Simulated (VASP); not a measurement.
Write the native input for VASP 6.6.1 that does the following.

- Task: single point
- Functional: LDA
- Potentials or basis: VASP PAW LDA potentials, release 64 (W_sv, C)
- Cutoff: 600 eV
- k mesh: 10 × 10 × 9
- Occupations: fermi-dirac, width 0.0203 eV
- Spin: no spin polarisation
- Dipole correction: no
- Further INCAR settings: ALGO = Normal; EDIFF = 1e-06; NBANDS = 16

The structure of WC lies in POSCAR:

```
WC
1.0
    2.9374709600      0.0000000000      0.0000000000
   -1.4687354800      2.5439195800      0.0000000000
    0.0000000000      0.0000000000      2.8697658100
W C
1 1
Direct
    0.0000000000      0.0000000000      0.0000000000
    0.6666700000      0.3333300000      0.5000000000
```

The input as run:

INCAR

```
PREC = Accurate
ENCUT = 600
EDIFF = 1E-6
ISMEAR = -1
SIGMA = 0.0203
LREAL = F
LASPH = T
NELM = 120
ALGO = Normal
ISIF = 2
LWAVE = F
LCHARG = F
NBANDS = 16
GGA_COMPAT = F
```

KPOINTS

```
regular mesh
0
Gamma
  10 10 9
```

Potentials or basis: VASP PAW LDA potentials, release 64 (W_sv, C).

Command:

```bash
$ cat potpaw_LDA.64/W_sv/POTCAR potpaw_LDA.64/C/POTCAR > POTCAR
$ mpirun -np 1 vasp_std > vasp.out
```

It gave:

```yaml
Pressure: -19.5 GPa
Band_gap_on_the_k_mesh: zero (bands 9 and 10 overlap by 1.17 eV)
```

Caveat: the cell stands under tension; spin-orbit coupling is left out, which moves the levels of the heavy elements.

Wall time 35 s on 1 thread of Intel Xeon 8481C, on a shared host, peak memory 0.18 GiB.
